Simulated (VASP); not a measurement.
Runs of VASP 6.6.1 on Na. The structure is that of space group Im-3m (No. 229), or close to it. The cells are those of the table. 

```tsv
task	cell	gap on the mesh (eV)	pressure (GPa)
relaxation of cell and atoms	relaxed to 48 GPa from a = 2.611 Å, angles 109.5°, 1 atom	none	48.0
relaxation of cell and atoms	relaxed to 200 GPa from a = 2.206 Å, angles 109.5°, 1 atom	none	199.9
single point	a = 2.611 Å, angles 109.5°, 1 atom	none	(a)
single point	a = 2.098 Å, angles 109.5°, 1 atom	none	303.0
relaxation of cell and atoms	relaxed to 300 GPa from a = 2.098 Å, angles 109.5°, 1 atom	none	300.0
single point	a = 2.206 Å, angles 109.5°, 1 atom	none	201.8
single point	a = 2.347 Å, angles 109.5°, 1 atom	none	120.8
```

Alike in all rows: level PBEsol; potentials or basis VASP PAW PBE potentials, release 64 (Na_pv); no spin polarisation; k mesh 22 × 22 × 22; cutoff (eV) 500; smearing gaussian 0.1 eV.

**Question.** Estimate the missing entries.

**Answer.** (a) 47.9.

Caveats: the PAW data sets were made with another functional, which shifts forces and pressure a little; the cell stands under pressure (at least some runs); the cell is relaxed towards a set pressure, so the run minimises the enthalpy, not the energy (at least some runs); atoms lie so close that the PAW spheres overlap strongly, which falsifies energies and pressures (at least some runs).

A gap of «none» marks levels without a gap at the run's occupations.

Wall-clock times: PBEsol single point (4 runs), 4.8 to 39 s each; PBEsol cell relaxation (3 runs), 11 to 25 s each. They ran on one MPI rank of various Intel Xeon processors. Launch command: `mpirun -np 1 vasp_std > vasp.out`. This isn't a like-for-like benchmark. The hosts were shared, so the times are rough.
